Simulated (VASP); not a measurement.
Here is a VASP 6.6.1 calculation.

File INCAR:

```
ALGO = Normal
EDIFF = 1E-7
ENCUT = 520
GGA = PE
ISIF = 2
ISMEAR = -1
LASPH = T
LCHARG = F
LREAL = F
LWAVE = F
NBANDS = 19
NELM = 100
PREC = Accurate
SIGMA = 0.05
```

Contents of KPOINTS:

```
k-points
0
Gamma
  15 15 8
```

File POSCAR:

```
Hg
1.0
    2.8898446159      0.0000000000      0.0000000000
   -1.4449223080      2.5026788503      0.0000000000
    0.0000000000      0.0000000000      4.8239325740
Hg
2
Direct
    0.3333333333      0.6666666667      0.2500000000
    0.6666666667      0.3333333333      0.7500000000
```

Potentials or basis: VASP PAW PBE potentials, release 64 (Hg).

Run with:

```sh
$ cat potpaw_PBE.64/Hg/POTCAR > POTCAR
$ mpirun -np 1 vasp_std > vasp.out
```

(1) What does it give for the band gap on the k mesh?

(2) What does it give for the pressure?

## Answers

(1) zero (bands 12 and 13 overlap by 2.07 eV).

(2) 41.7 GPa.

Caveat: the cell stands under pressure; spin-orbit coupling is left out, which moves the levels of the heavy elements.

Cost: the PBE single point behind this (2 atoms in its input) took 55 s of wall time on one MPI rank of Intel Xeon Platinum 8275CL (Skylake/Cascade Lake). The host was shared with other jobs.
